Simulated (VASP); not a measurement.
A run of VASP 6.6.1 is set up as follows.

File POSCAR:

```
KCl
1.0
    3.7708085932      0.0000000000      0.0000000000
    0.0000000000      3.7708085932      0.0000000000
    0.0000000000      0.0000000000      3.7708085932
K Cl
1 1
Direct
    0.0000000000      0.0000000000      0.0000000000
    0.5000000000      0.5000000000      0.5000000000
```

Contents of INCAR.step1:

```
PREC = Accurate ; ENCUT = 400
EDIFF = 1E-5 ; ISMEAR = 0
SIGMA = 0.01 ; LREAL = F
LASPH = T ; NELM = 120
ALGO = Normal ; ISIF = 2
LWAVE = T ; LCHARG = F
GGA = PE ; NBANDS = 15
GGA_COMPAT = F
```

File INCAR.step2:

```
PREC = Accurate ; ENCUT = 400
EDIFF = 1E-6 ; ISMEAR = 0
SIGMA = 0.01 ; LREAL = F
LASPH = T ; NELM = 120
ALGO = Normal ; ISIF = 2
LWAVE = F ; LCHARG = F
GGA = PE ; LHFCALC = T
AEXX = 0.1 ; HFSCREEN = 0.1
PRECFOCK = Normal ; ISTART = 1
NBANDS = 15 ; GGA_COMPAT = F
```

Contents of KPOINTS:

```
regular mesh
0
Gamma
  4 4 4
```

Potentials or basis: VASP PAW PBE potentials, release 64 (K_sv, Cl).

Command:

```bash
$ cat potpaw_PBE.64/K_sv/POTCAR potpaw_PBE.64/Cl/POTCAR > POTCAR
$ cp INCAR.step1 INCAR
$ mpirun -np 1 vasp_std > vasp.out
$ cp INCAR.step2 INCAR
$ mpirun -np 1 vasp_std > vasp.out
```

**Question.** Predict the pressure.

**Answer.** 0.9 GPa.

**Question.** Predict the band gap on the k mesh.

**Answer.** 5.70 eV (least direct gap 5.92 eV).

Caveat: the PAW data sets were made with another functional, which shifts forces and pressure a little. A k mesh can miss the band edges.

The VASP run behind this (2 atoms in its input) took 2.9 min of wall time on one MPI rank of Intel Xeon Platinum 8259CL (Skylake/Cascade Lake). The host was shared with other jobs.
